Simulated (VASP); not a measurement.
I:

```xyz
4
Lattice="4.3531 0.0000 0.0000 1.7177 3.9999 0.0000 0.0000 0.0000 9.7934" Properties=species:S:1:pos:R:3 pbc="T T T"
I     3.9596    0.5972    8.6613
I     2.6419    2.5971    6.0288
I     2.1112    3.4027    1.1321
I     3.4289    1.4028    3.7646
```

```yaml
Program: VASP 6.6.1
Task: relaxation of cell and atoms
Functional: PBE
Dispersion: D4
Potentials_or_basis: VASP PAW PBE potentials, release 64 (I)
Cutoff: 600 eV
k_mesh: 6 × 6 × 2
Occupations: gaussian, width 0.01 eV
Spin: no spin polarisation
```

At the start: pressure 0.4 GPa; volume 42.63 Å³/atom.

Question: Where does the relaxation end?

Answer: Over 20 steps the energy falls by 41.0 meV/atom and the volume is 39.50 Å³/atom (-7.3 %); space group Cmce (No. 64, to 0.1 Å) before and after.

The path:
| step | energy change (eV) | largest force (eV/Å) | pressure (GPa) | volume (Å³) |
| --- | --- | --- | --- | --- |
| 1 | 0.0000 | 0.8529 | 0.35 | 170.52 |
| 2 | -0.0527 | 0.0604 | -1.45 | 172.81 |
| 3 | -0.0589 | 0.1818 | -1.05 | 172.22 |
| 4 | -0.1140 | 0.1428 | -0.66 | 166.50 |
| 5 | -0.1455 | 0.1291 | 0.12 | 159.32 |
| 6 | -0.1456 | 0.1321 | 0.16 | 159.02 |
| 7 | -0.1501 | 0.1231 | -0.05 | 158.83 |
| 8 | -0.1506 | 0.1504 | -0.16 | 158.72 |
| 9 | -0.1545 | 0.1384 | -0.06 | 158.02 |
| 10 | -0.1598 | 0.0973 | 0.26 | 155.89 |
| 11 | -0.1626 | 0.0654 | 0.04 | 156.76 |
| 12 | -0.1628 | 0.0589 | -0.04 | 157.09 |
| 13 | -0.1635 | 0.0013 | 0.07 | 157.07 |
| 14 | -0.1635 | 0.0020 | 0.07 | 157.07 |
| 15 | -0.1637 | 0.0063 | 0.01 | 157.48 |
| 16 | -0.1638 | 0.0124 | -0.05 | 157.91 |
| 17 | -0.1639 | 0.0169 | -0.02 | 158.02 |
| 18 | -0.1639 | 0.0210 | -0.01 | 158.07 |
| 19 | -0.1640 | 0.0128 | -0.01 | 158.05 |
| 20 | -0.1641 | 0.0061 | -0.02 | 158.01 |

Final structure:
```
I
1.0
     4.27887    0.13562    0.00000
     1.81302    3.87816    0.00000
     0.00000    0.00000    9.66541
I
4
Direct
  0.83042 0.16958 0.87766
  0.33042 0.66958 0.62234
  0.16958 0.83042 0.12234
  0.66958 0.33042 0.37766
```

The PBE+D4 cell relaxation behind this (4 atoms in its input) needed 27 min on one MPI rank of virtual AMD Turin. The command was `mpirun -np 1 vasp_std > vasp.out`. The host was shared with other jobs.
